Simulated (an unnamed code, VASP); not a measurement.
# SnO2: VASP beside the unnamed code

```
Sn O
1.0
    -1.95439    1.98088    5.12751
     2.00998   -2.00904    5.16020
     1.96124    2.01589   -5.13850
Sn O
2 4
Direct
  0.75681 0.26619 0.54711
  0.96085 0.96910 0.91446
  0.82372 0.81976 0.02964
  0.94056 0.43734 0.49430
  0.20006 0.21137 0.01734
  0.56800 0.04624 0.49716
```

Change from the starting cell: all atoms moved at random (sigma 0.1 Å a component), cell strained at random (sigma 0.01).

Alike in both runs: task single point; functional LDA; k mesh 10 × 10 × 10; occupations gaussian, width 0.05 eV; no spin polarisation.

```csv
,VASP,unnamed code
version,VASP 6.6.1,unnamed code
potentials or method,"VASP PAW LDA potentials, release 64 (Sn_d, O)","scalar-relativistic, plane waves, PAW"
plane-wave cutoff (eV),520,420
valence electrons in the cell,52,52
```

```tsv
	VASP	unnamed code	unnamed code less VASP
gap on the k mesh at the Fermi level (eV)	1.53	1.51	-0.024
least direct gap on the mesh (eV)	1.59	1.57	-0.024
pressure (GPa)	9.3	8.5	-0.81
traceless stress, the component that is largest in VASP (GPa)	-14.52	-14.36	+0.159
rms of the force components (eV/Å)	2.498	2.466	-0.0319
```

LDA's correlation is that of Perdew and Zunger in VASP and of Perdew and Wang (1992) in the unnamed code. Atom by atom the forces differ by 0.042 eV/Å (rms over components).

How long it took:

- unnamed code: 80 s of wall time on 2 threads of a virtual AMD Turin (Zen 5), started by `dft run input.yaml --threads 2 --pin off --max-ram 5120MiB --backend cpu --events-out ev --progress --plain --runs-dir out`.

Each time is that of a single run on a host shared with other jobs, which can slow it. A time includes anything else that the run computed. The unnamed code was a development build. These times show the scale of the cost.
